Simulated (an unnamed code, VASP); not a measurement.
Ga2BAs3 in VASP and in the unnamed code

INCAR

```
ALGO = Normal ; EDIFF = 1E-6
EDIFFG = -0.08 ; ENCUT = 600
GGA = PE ; IBRION = 2
ISIF = 3 ; ISMEAR = 0
LASPH = True ; LCHARG = False
LREAL = False ; LWAVE = False
NELM = 80 ; NSW = 36
PREC = Accurate ; SIGMA = 0.2
```

Contents of KPOINTS:

```
k-points
0
Gamma
  6 6 6
```

Contents of POSCAR:

```
Ga2BAs3
1.0
   -1.8700000000      1.8700000000      7.9350000000
    1.8700000000     -1.8700000000      7.9350000000
    1.8700000000      1.8700000000     -7.9350000000
Ga B As
2 1 3
Direct
    0.6667000000      0.6667000000      0.0000000000
    0.3333000000      0.3333000000      0.0000000000
    0.0000000000      0.0000000000      0.0000000000
    0.7500000000      0.2500000000      0.5000000000
    0.4167000000      0.9167000000      0.5000000000
    0.0833000000      0.5833000000      0.5000000000
```

Input for the unnamed code:

```yaml
crystal:
  lattice:
    - [-1.87, 1.87, 7.935]
    - [1.87, -1.87, 7.935]
    - [1.87, 1.87, -7.935]
  atoms:
    - { symbol: Ga, position: [0.6667, 0.6667, 0.0] }
    - { symbol: Ga, position: [0.3333, 0.3333, 0.0] }
    - { symbol: B, position: [0.0, 0.0, 0.0] }
    - { symbol: As, position: [0.75, 0.25, 0.5] }
    - { symbol: As, position: [0.4167, 0.9167, 0.5] }
    - { symbol: As, position: [0.0833, 0.5833, 0.5] }
basis:
  ecutwfc: 420
kpoints:
  mp_grid: { grid: [6, 6, 6] }
hamiltonian:
  xc: pbe
scf:
  occupations: { method: gaussian, width: 0.2 }
  lower_state_search: "off"
output:
  forces: true
  stress: true
  eigenvalues: true
relax:
  adjacent_minimum: "off"
  f_tol: 0.08
  max_steps: 16
  cell: { stress_tol: 0.8 }
```

Alike in both runs: task relaxation of cell and atoms; functional PBE; k mesh 6 × 6 × 6; occupations gaussian, width 0.2 eV; no spin polarisation.

|  | VASP | unnamed code |
| --- | --- | --- |
| version | VASP 6.6.1 | unnamed code |
| potentials or method | VASP PAW PBE potentials, release 64 (Ga_d, B, As) | scalar-relativistic, plane waves, PAW |
| plane-wave cutoff (eV) | 600 | 420 |
| valence electrons in the cell | 44 | 74 |

The unnamed code gave:

| Quantity | Value |
| --- | --- |
| gap on the k mesh at the Fermi level, each at its own relaxed structure (eV) | 0.47 |
| relaxed volume (Å³/atom) | 20.06 |
| relaxed length of the cell vector where the two differ most in proportion (Å) | 8.741 |

Problem. Which values does VASP return?

Solution. gap on the k mesh at the Fermi level, each at its own relaxed structure (eV): 0.45; relaxed volume (Å³/atom): 20.20; relaxed length of the cell vector where the two differ most in proportion (Å): 8.728.

VASP's potentials hold 44 valence electrons a cell and the unnamed code's 74, so a difference there can come from the potentials and not from the codes.

Time and hardware:

- unnamed code: 104 s of wall time on 1 thread of an Intel Xeon Platinum 8259CL (Skylake/Cascade Lake), started by `dft run input.yaml --threads 1 --pin off --max-ram 2560MiB --backend cpu --events-out ev --progress --plain --runs-dir out`.

Each run was timed once on a host shared with other jobs, which can slow it. The unnamed code's time covers its whole relaxation, of 5 steps. The unnamed code was a development build.
